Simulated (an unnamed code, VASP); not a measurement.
**InP in VASP and in the unnamed code**

Contents of POSCAR:

```
InP
1.0
    0.0000000000      2.8649618471      3.0421759819
    2.8649618471      0.0000000000      3.0421759819
    2.8649618471      2.8649618471      0.0000000000
In P
1 1
Direct
    0.0000000000      0.0000000000      0.0000000000
    0.7500000000      0.7500000000      0.7500000000
```

Contents of INCAR.step1:

```
PREC = Accurate
ENCUT = 520
ISMEAR = 0
SIGMA = 0.05
LREAL = False
LASPH = True
NELM = 100
NBANDS = 16
GGA = PE
ALGO = Normal
EDIFF = 1E-4
LWAVE = True
LCHARG = False
```

Contents of INCAR.step2:

```
PREC = Accurate
ENCUT = 520
EDIFF = 1E-6
ISMEAR = 0
SIGMA = 0.05
LREAL = False
LASPH = True
NELM = 100
ALGO = Normal
ISIF = 2
LWAVE = False
LCHARG = False
METAGGA = R2SCAN
LMIXTAU = True
NBANDS = 16
ISTART = 1
```

KPOINTS

```
Automatic mesh
0
Gamma
  8 8 8
```

Input for the unnamed code:

```yaml
crystal:
  lattice:
    - [0.0, 2.8649618471, 3.0421759819]
    - [2.8649618471, 0.0, 3.0421759819]
    - [2.8649618471, 2.8649618471, 0.0]
  atoms:
    - { symbol: In, position: [0.0, 0.0, 0.0] }
    - { symbol: P, position: [0.75, 0.75, 0.75] }
basis:
  ecutwfc: 500
kpoints:
  mp_grid: { grid: [8, 8, 8] }
hamiltonian:
  xc: r2scan
scf:
  occupations: { method: gaussian, width: 0.05 }
output:
  forces: true
  stress: true
  eigenvalues: true
  write_density: true
  write_potential: true
  elf: true
  volumetric_format: npy
```

Change from the starting cell: strain -0.030 along x and y, +0.030 along z, atoms carried along.

Alike in both runs: task single point; functional r2SCAN; k mesh 8 × 8 × 8; occupations gaussian, width 0.05 eV; no spin polarisation.

|  | VASP | unnamed code |
| --- | --- | --- |
| version | VASP 6.6.1 | unnamed code |
| potentials or method | VASP PAW PBE potentials, release 64 (In_d, P) | scalar-relativistic, plane waves, PAW |
| plane-wave cutoff (eV) | 520 | 500 |
| valence electrons in the cell | 18 | 18 |

```tsv
	VASP	unnamed code	unnamed code less VASP
gap on the k mesh at the Fermi level (eV)	1.09	1.08	-0.004
least direct gap on the mesh (eV)	1.09	1.08	-0.004
pressure (GPa)	2.1	2.2	+0.11
traceless stress, the component that is largest in VASP (GPa)	-2.00	-1.98	+0.019
```

VASP's potentials were made for PBE, not for r2SCAN. The functional is the same, so the differences come from potentials, cutoffs and numerics.

Cost of the runs:

|  | VASP | unnamed code |
| --- | --- | --- |
| wall time | not given | 14 s |
| run on | 1 core | 2 threads |
| processor | Intel Xeon Platinum 8375C (Ice Lake) | Intel Xeon at 2.5 GHz (Skylake/Cascade Lake) |
| launch command | `mpirun -np 1 vasp_std > vasp.out` | `dft run input.yaml --threads 2 --pin off --max-ram 5120MiB --backend cpu --events-out ev --progress --plain --runs-dir out` |

Each run was timed once on a host shared with other jobs, which can slow it. A run may also have computed things that aren't shown. The unnamed code was a development build. These times show the scale of the cost.
